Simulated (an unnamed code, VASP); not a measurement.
**Two plane-wave programs on WS2**

Contents of INCAR:

```
PREC = Accurate
ENCUT = 520
EDIFF = 1E-6
ISMEAR = 0
SIGMA = 0.05
LREAL = F
LASPH = T
NELM = 80
ALGO = Normal
ISIF = 2
LWAVE = F
LCHARG = T
GGA = PS
LELF = T
LVHAR = T
NBANDS = 20
```

File KPOINTS:

```
regular mesh
0
Gamma
  12 12 12
```

Contents of POSCAR:

```
WS2
1.0
    1.5790003843      1.0483817415      6.1633300000
   -1.5790003843      1.0483817415      6.1633300000
    0.0000000000     -2.0967634829      6.1633300000
W S
1 2
Direct
    0.0000000000      0.0000000000      0.0000000000
    0.7503000000      0.7503000000      0.7503000000
    0.5810000000      0.5810000000      0.5810000000
```

Input for the unnamed code:

```yaml
crystal:
  lattice:
    - [1.5790003843, 1.0483817415, 6.16333]
    - [-1.5790003843, 1.0483817415, 6.16333]
    - [0.0, -2.0967634829, 6.16333]
  atoms:
    - { symbol: W, position: [0.0, 0.0, 0.0] }
    - { symbol: S, position: [0.7503, 0.7503, 0.7503] }
    - { symbol: S, position: [0.581, 0.581, 0.581] }
basis:
  ecutwfc: 650.0
kpoints:
  mp_grid: { grid: [12, 12, 12] }
hamiltonian:
  xc: pbesol
scf:
  occupations: { method: gaussian, width: 0.05 }
output:
  forces: true
  stress: true
  eigenvalues: true
```

Change from the starting cell: strain +0.1500 x Voigt [0, 1, 0, 0, 0, 0], atoms carried along.

Alike in both runs: task single point; functional PBEsol; k mesh 12 × 12 × 12; occupations gaussian, width 0.05 eV; no spin polarisation.

|  | VASP | unnamed code |
| --- | --- | --- |
| version | VASP 6.6.1 | unnamed code |
| potentials or method | VASP PAW PBE potentials, release 64 (W_sv, S) | scalar-relativistic, plane waves, PAW |
| plane-wave cutoff (eV) | 520 | 650 |
| valence electrons in the cell | 26 | 26 |

VASP gave:

| Property | Result |
| --- | --- |
| gap on the k mesh at the Fermi level (eV) | 0.60 |
| least direct gap on the mesh (eV) | 1.17 |
| pressure (GPa) | -15.8 |
| traceless stress, the component that is largest in VASP (GPa) | -11.08 |
| rms of the force components (eV/Å) | 0.647 |

What did the unnamed code give for the same quantities?

gap on the k mesh at the Fermi level (eV): 0.58; least direct gap on the mesh (eV): 1.17; pressure (GPa): -15.9; traceless stress, the component that is largest in VASP (GPa): -11.04; rms of the force components (eV/Å): 0.652.

VASP's potentials were made for PBE, not for PBEsol. Atom by atom the forces differ by 0.007 eV/Å (rms over components).

Neither program's run includes spin-orbit coupling.

How long it took:

- unnamed code: 107 s of wall time on 1 thread of an Arm Neoverse V1, started by `dft run input.yaml --threads 1 --pin off --max-ram 2560MiB --backend cpu --events-out ev --progress --plain --runs-dir out`.

Each time is that of a single run on a shared host, so it is rough. A run may also have computed things that aren't shown. The unnamed code was a development build. These times show the scale of the cost.
